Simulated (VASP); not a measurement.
# FeO (Fm-3m) in VASP: single point with PBE+U

Aim: the single point of FeO with PBE+U.

Everything below comes from runs of VASP 6.6.1. Logs are shortened: lines on timing, memory, paths and dates and some standing lists are left out, and cuts for length are marked.

### Step 1. The cell of the first run

Symmetry: Fm-3m, No. 225, cubic system. The conventional cell has a = 4.311 Å, b = 4.311 Å, c = 4.311 Å, α = 90.00°, β = 90.00°, γ = 90.00°. Fe (site symmetry m-3m) has 6 O at 2.16 Å within 2.9 Å. O (site symmetry m-3m) has 6 Fe at 2.16 Å within 2.9 Å.

### Step 2. Single point, PBE+U, collinear spin, ferromagnetic start

INCAR

```
SYSTEM = FeO
PREC = Accurate
ENCUT = 600
EDIFF = 1E-6
ISMEAR = 0
SIGMA = 0.05
LREAL = .False.
LASPH = .True.
NELM = 200
ALGO = Normal
ISIF = 2
LWAVE = .False.
LCHARG = .False.
ISPIN = 2
MAGMOM = 3.88 0.14
LORBIT = 11
LMAXMIX = 4
LDAU = .True.
LDAUTYPE = 2
LDAUL = 2 -1
LDAUU = 8 0
LDAUJ = 0 0
LDAUPRINT = 1
GGA = PE
NBANDS = 18
GGA_COMPAT = .False.
```

KPOINTS

```
regular mesh
0
Gamma
  8 8 8
  0 0 0
```

POSCAR

```
FeO
1.0
    0.0000000000      2.1554001600      2.1554001600
    2.1554001600      0.0000000000      2.1554001600
    2.1554001600      2.1554001600      0.0000000000
Fe O
1 1
Direct
    0.0000000000      0.0000000000      0.0000000000
    0.5000000000      0.5000000000      0.5000000000
```

Potentials or basis: VASP PAW PBE potentials, release 64 (Fe, O).

Command:

```
$ cat potpaw_PBE.64/Fe/POTCAR potpaw_PBE.64/O/POTCAR > POTCAR
$ mpirun -np 1 vasp_std > vasp.out
```

OUTCAR:

```text
SYSTEM = FeO
   PREC = Accurate
   ENCUT = 600
   EDIFF = 1E-6
   ISMEAR = 0
   LREAL = .False.
   LASPH = .True.
   NELM = 200
   ISIF = 2
   ISPIN = 2
   LORBIT = 11
   GGA = PE

 ion  position               nearest neighbor table
   1  0.000  0.000  0.000-   2 2.16   2 2.16   2 2.16   2 2.16   2 2.16   2 2.16
   2  0.500  0.500  0.500-   1 2.16   1 2.16   1 2.16   1 2.16   1 2.16   1 2.16

  LATTYP: Found a face centered cubic cell.
 ALAT       =     4.3108003200

  Lattice vectors:

 A1 = (   0.0000000000,   2.1554001600,   2.1554001600)
 A2 = (   2.1554001600,   0.0000000000,   2.1554001600)
 A3 = (   2.1554001600,   2.1554001600,   0.0000000000)

Analysis of symmetry for initial positions (statically):
=====================================================================
 Subroutine PRICEL returns:
 Original cell was already a primitive cell.

 Routine SETGRP: Setting up the symmetry group for a
 face centered cubic supercell.

 Subroutine GETGRP returns: Found 48 space group operations
 (whereof 48 operations were pure point group operations)
 out of a pool of 48 trial point group operations.

The static configuration has the point symmetry O_h .

Analysis of symmetry for dynamics (positions and initial velocities):
=====================================================================
 Subroutine PRICEL returns:
 Original cell was already a primitive cell.

 Routine SETGRP: Setting up the symmetry group for a
 face centered cubic supercell.

 Subroutine GETGRP returns: Found 48 space group operations
 (whereof 48 operations were pure point group operations)
 out of a pool of 48 trial point group operations.

The dynamic configuration has the point symmetry O_h .

Analysis of structural, dynamic, and magnetic symmetry:
=====================================================================
 Subroutine PRICEL returns:
 Original cell was already a primitive cell.

 Routine SETGRP: Setting up the symmetry group for a
 face centered cubic supercell.

 Subroutine GETGRP returns: Found 48 space group operations
 (whereof 48 operations were pure point group operations)
 out of a pool of 48 trial point group operations.

The overall configuration has the point symmetry O_h .

 Subroutine INISYM returns: Found 48 space group operations
 (whereof 48 operations are pure point group operations),
 and found     1 'primitive' translations

----------------------------------------------------------------------------------------

                                     Primitive cell

  volume of cell :      20.0269

  direct lattice vectors                    reciprocal lattice vectors
     0.000000000  2.155400160  2.155400160    -0.231975486  0.231975486  0.231975486
     2.155400160  0.000000000  2.155400160     0.231975486 -0.231975486  0.231975486
     2.155400160  2.155400160  0.000000000     0.231975486  0.231975486 -0.231975486

  length of vectors
     3.048196139  3.048196139  3.048196139     0.401793328  0.401793328  0.401793328

  position of ions in fractional coordinates (direct lattice)
     0.000000000  0.000000000  0.000000000
     0.500000000  0.500000000  0.500000000

  ion indices of the primitive-cell ions
   primitive index   ion index
                 1           1
                 2           2

----------------------------------------------------------------------------------------

 KPOINTS: regular mesh

Automatic generation of k-mesh.
 Grid dimensions read from file:
 generate k-points for:    8    8    8

 Generating k-lattice:
[... 62 lines left out ...]
   EDIFF  = 0.1E-05   stopping-criterion for ELM
   LREAL  =      F    real-space projection
   EDIFFG = 0.1E-04   stopping-criterion for IOM
   NSW    =      0    number of steps for IOM
   IBRION =     -1    ionic relax: 0-MD 1-quasi-New 2-CG
   NFREE  =      0    steps in history (QN), initial steepest desc. (CG)
   ISIF   =      2    stress and relaxation
   ISYM   =      2    0-nonsym 1-usesym 2-fastsym
   POTIM  = 0.5000    time-step for ionic-motion
   TEBEG  =    0.0;   TEEND  =   0.0 temperature during run
   PSTRESS=    0.0 pullay stress
   NELECT =      14.0000    total number of electrons
   NUPDOWN=      -1.0000    fix difference up-down
   EMIN   =  10.00;   EMAX   =-10.00  energy-range for DOS
   EFERMI =   0.00;   METHOD = LEGACY
   ISMEAR =     0;   SIGMA  =   0.05  broadening in eV -4-tet -1-fermi 0-gaus
   EFERMI_NEDOS =   21; number of points for ismear=-14 and -15
   IALGO  =     38    algorithm
   IMIX   =      4    mixing-type and parameters
     AMIX     =   0.40;   BMIX     =  1.00
     AMIX_MAG =   1.60;   BMIX_MAG =  1.00
  volume/ion in A,a.u.               =      10.01        67.57
  Fermi-wavevector in a.u.,A,eV,Ry     =   1.452935  2.745650 28.722183  2.111021
  Thomas-Fermi vector in A             =   2.570260
   LORBIT       =     11    0 simple, 1 ext, 2 COOP (PROOUT), +10 PAW based schemes
 LDA+U is selected, type is set to LDAUTYPE =  2
   angular momentum for each species LDAUL =     2   -1
   U (eV)           for each species LDAUU =   8.0  0.0
   J (eV)           for each species LDAUJ =   0.0  0.0
   GGA     = PE    functional components
   LHFCALC =     F    Hartree Fock is set to
   AEXX    =    0.0000 exact exchange contribution
   IVDW    =     0    specifies the selected vdW correction
   LEPSILON=     F    determine dielectric tensor
   LRPA    =     F    only Hartree local field effects (RPA)
 spin polarized calculation
 Gauss-broadening in eV      SIGMA  =   0.05
  energy-cutoff  :      600.00
  volume of cell :       20.03
 maximum number of plane-waves:       692
   NGX = 13   NGY = 13   NGZ = 13

atom =   1  type =  1  l = 2

 onsite density matrix

spin component  1

  0.9861 -0.0000  0.0000 -0.0000 -0.0000
 -0.0000  0.9861  0.0000 -0.0000 -0.0000
  0.0000  0.0000  1.0496 -0.0000  0.0000
 -0.0000 -0.0000 -0.0000  0.9861 -0.0000
 -0.0000 -0.0000  0.0000 -0.0000  1.0496

spin component  2

  0.3055  0.0000 -0.0000 -0.0000 -0.0000
  0.0000  0.3055 -0.0000  0.0000  0.0000
 -0.0000 -0.0000  0.0805  0.0000  0.0000
 -0.0000  0.0000  0.0000  0.3055  0.0000
 -0.0000  0.0000  0.0000  0.0000  0.0805

 occupancies and eigenvectors

  o =  0.0805  v =  0.0000  0.0000  0.0000  0.0000  0.0000 -0.0000  0.0000 -1.0000  0.0000 -0.0001      0.0000  0.0000  0.0000  0.0000  0.0000  0.0000  0.0000  0.0000  0.0000  0.0000
  o =  0.0805  v =  0.0000  0.0000  0.0000  0.0000  0.0000  0.0000 -0.0000 -0.0001 -0.0000  1.0000      0.0000  0.0000  0.0000  0.0000  0.0000  0.0000  0.0000  0.0000  0.0000  0.0000
  o =  0.3055  v =  0.0000  0.0000  0.0000  0.0000  0.0000 -0.0196  0.9394  0.0000 -0.3424  0.0000      0.0000  0.0000  0.0000  0.0000  0.0000  0.0000  0.0000  0.0000  0.0000  0.0000
  o =  0.3055  v =  0.0000  0.0000  0.0000  0.0000  0.0000 -0.0174 -0.3427 -0.0000 -0.9393 -0.0000      0.0000  0.0000  0.0000  0.0000  0.0000  0.0000  0.0000  0.0000  0.0000  0.0000
  o =  0.3055  v =  0.0000  0.0000  0.0000  0.0000  0.0000  0.9997  0.0124 -0.0000 -0.0231 -0.0000      0.0000  0.0000  0.0000  0.0000  0.0000  0.0000  0.0000  0.0000  0.0000  0.0000
  o =  0.9861  v =  0.0000  0.3053  0.0000 -0.9523  0.0000  0.0000  0.0000  0.0000  0.0000  0.0000      0.0000  0.0000  0.0000  0.0000  0.0000  0.0000  0.0000  0.0000  0.0000  0.0000
  o =  0.9861  v =  0.0000  0.9523 -0.0000  0.3053  0.0000  0.0000  0.0000  0.0000  0.0000  0.0000      0.0000  0.0000  0.0000  0.0000  0.0000  0.0000  0.0000  0.0000  0.0000  0.0000
  o =  0.9861  v =  1.0000  0.0000  0.0000  0.0000  0.0000  0.0000  0.0000  0.0000  0.0000  0.0000      0.0000  0.0000  0.0000  0.0000  0.0000  0.0000  0.0000  0.0000  0.0000  0.0000
  o =  1.0496  v =  0.0000 -0.0000 -0.9991 -0.0000  0.0412  0.0000  0.0000  0.0000  0.0000  0.0000      0.0000  0.0000  0.0000  0.0000  0.0000  0.0000  0.0000  0.0000  0.0000  0.0000
  o =  1.0496  v =  0.0000  0.0000 -0.0412 -0.0000 -0.9991  0.0000  0.0000  0.0000  0.0000  0.0000      0.0000  0.0000  0.0000  0.0000  0.0000  0.0000  0.0000  0.0000  0.0000  0.0000

 number of electron      13.9999999 magnetization       4.0038999

 Free energy of the ion-electron system (eV)
  ---------------------------------------------------
  ext. energy  EPLUGINS =         0.00000000
  ---------------------------------------------------
  free energy    TOTEN  =       -11.32275492 eV

  energy without entropy =      -11.32157479  energy(sigma->0) =      -11.32216485

 E-fermi :   7.2331     XC(G=0): -12.1453

 val. band max:        7.2052559397   @ k =  -0.3750   0.2500   0.0000
 cond. band min:       7.2870560301   @ k =   0.2500   0.1250   0.0000
 fundamental gap:      0.0818000904
 Fermi energy:         7.2331133700

 spin component 1

 k-point     1 :       0.0000    0.0000    0.0000
  band No.  band energies     occupation
      1     -14.1619      1.00000
      2      -2.3635      1.00000
      3      -2.3635      1.00000
      4      -1.9015      1.00000
      5      -1.9015      1.00000
      6      -1.9015      1.00000
[... 1001 lines left out ...]
     17      33.2814      0.00000
     18      35.6750      0.00000

 [... further k-points ...]

------------------------ aborting loop because EDIFF is reached ----------------------------------------

  FORCE on cell =-STRESS in cart. coord.  units (eV):
  Direction    XX          YY          ZZ          XY          YZ          ZX
  --------------------------------------------------------------------------------------
  -------------------------------------------------------------------------------------
  Total       -0.4060061     -0.4060061     -0.4060061     -0.0000000      0.0000000     -0.0000000
  in kB      -32.4809985    -32.4809985    -32.4809985     -0.0000000      0.0000000     -0.0000000
  external PRESSURE =     -32.4809985 kB  Pullay stress =       0.0000000 kB

 VOLUME and BASIS-vectors are now :
 -----------------------------------------------------------------------------
  energy-cutoff  :      600.00
  volume of cell :       20.03
      direct lattice vectors                 reciprocal lattice vectors
     0.000000000  2.155400160  2.155400160    -0.231975486  0.231975486  0.231975486
     2.155400160  0.000000000  2.155400160     0.231975486 -0.231975486  0.231975486
     2.155400160  2.155400160  0.000000000     0.231975486  0.231975486 -0.231975486

 POSITION                                       TOTAL-FORCE (eV/Angst)
 -----------------------------------------------------------------------------------
      0.00000      0.00000      0.00000        -0.000000     -0.000000     -0.000000
      2.15540      2.15540      2.15540         0.000000      0.000000      0.000000
 -----------------------------------------------------------------------------------
    total drift:                                0.000000     -0.000000      0.000000

  FREE ENERGIE OF THE ION-ELECTRON SYSTEM (eV)
  ---------------------------------------------------
  free  energy   TOTEN  =       -11.3227549155 eV

  energy  without entropy=      -11.3215747944  energy(sigma->0) =      -11.32216485

 total charge

# of ion       s       p       d       tot
------------------------------------------
    1        0.297   0.372   6.108   6.777
    2        1.547   3.473   0.000   5.020
--------------------------------------------------
tot          1.844   3.845   6.108  11.798

 magnetization (x)

# of ion       s       p       d       tot
------------------------------------------
    1        0.025   0.019   3.969   4.013
    2        0.013   0.103   0.000   0.116
--------------------------------------------------
tot          0.038   0.123   3.969   4.130
```

It took 21 s on 1 thread of Intel Xeon (Emerald Rapids), shared host; peak memory 0.16 GiB.

Results:

- Free energy: -11.3228 eV
- Pressure: -3.2 GPa
- Band gap on the k mesh: zero (filled and empty bands overlap)
- Net moment: 4.00 μB per cell
- Site moments: Fe +4.01; O +0.12 μB
- Valence electrons inside the program's atomic spheres: Fe 6.78; O 5.02

Levels at points of the mesh, in eV from the Fermi level:
Spin up:
```tsv
k point	band 7	band 8	band 9	band 10	band 11	band 12
(0.00, 0.00, 0.00)	-4.42	-4.42	-4.42	-0.81	12.79	12.79
(0.50, 0.00, 0.00)	-6.55	-3.14	-3.14	3.17	7.40	11.48
(0.50, 0.50, 0.00)	-8.12	-5.64	-5.64	4.10	7.19	8.00
```
Spin down:
```csv
k point,band 3,band 4,band 5,band 6,band 7,band 8
"(0.00, 0.00, 0.00)",-4.19,-4.19,-0.71,-0.71,-0.71,-0.17
"(0.50, 0.00, 0.00)",-5.42,-5.42,0.47,0.47,0.52,3.47
"(0.50, 0.50, 0.00)",-5.38,-5.38,-2.20,0.80,0.80,2.64
```

Eigenvalues of the final occupation matrices:
| site | spin | trace | eigenvalues |
| --- | --- | --- | --- |
| site 1 d | 1 | 5.06 | 0.99 0.99 0.99 1.05 1.05 |
| site 1 d | 2 | 1.08 | 0.08 0.08 0.31 0.31 0.31 |

Caveat: the cell stands under tension; a cell with one magnetic atom can't hold antiferromagnetic order, which such compounds often take.

The gap in the log of VASP goes by the Fermi energy; the results here count the filled bands.